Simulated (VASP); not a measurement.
Set up this calculation in VASP 6.6.1, as the native input.

```yaml
Task: single point
Functional: LDA
Potentials_or_basis: VASP PAW LDA potentials, release 64 (Cd, S)
Cutoff: 500 eV
k_mesh: 4 × 4 × 4
Occupations: gaussian, width 0.01 eV
Spin: no spin polarisation
Dipole_correction: no
Further_INCAR_settings: ALGO = Normal; EDIFF = 1e-06; NBANDS = 16
```

The structure of CdS lies in POSCAR:

```
CdS
1.0
    0.0000000000      2.9392148400      2.9392148400
    2.9392148400      0.0000000000      2.9392148400
    2.9392148400      2.9392148400      0.0000000000
Cd S
1 1
Direct
    0.0000000000      0.0000000000      0.0000000000
    0.2500000000      0.2500000000      0.2500000000
```

The input as run:

INCAR

```
SYSTEM = CdS
PREC     = Accurate       ! precision mode
ENCUT    = 500            ! plane-wave cutoff, eV
EDIFF    = 1E-6           ! SCF threshold, eV
ISMEAR   = 0              ! smearing method
SIGMA    = 0.01           ! smearing width, eV
LREAL    = .False.        ! projectors in reciprocal space
LASPH    = .True.         ! aspherical terms in the spheres
NELM     = 120            ! most SCF steps
ALGO     = Normal         ! electronic algorithm
ISIF     = 2              ! what is computed and relaxed
LWAVE    = .False.        ! write WAVECAR
LCHARG   = .True.         ! write CHGCAR
GGA      = CA             ! functional
LELF     = .True.         ! ELF
LVHAR    = .True.       
NBANDS   = 16             ! bands
GGA_COMPAT= .False.
```

KPOINTS

```
regular mesh
0
Gamma
  4 4 4
  0 0 0
```

Potentials or basis: VASP PAW LDA potentials, release 64 (Cd, S).

The run is started by

```bash
$ cat potpaw_LDA.64/Cd/POTCAR potpaw_LDA.64/S/POTCAR > POTCAR
$ mpirun -np 1 vasp_std > vasp.out
```

It gave:

```yaml
Pressure: -3.1 GPa
Band_gap_on_the_k_mesh: 0.82 eV, direct
```

Caveat: the k points lie up to 0.46 Å⁻¹ apart.

Wall time 14 s on 1 thread of Intel Xeon 8259CL (shared host), peak memory 0.14 GiB.
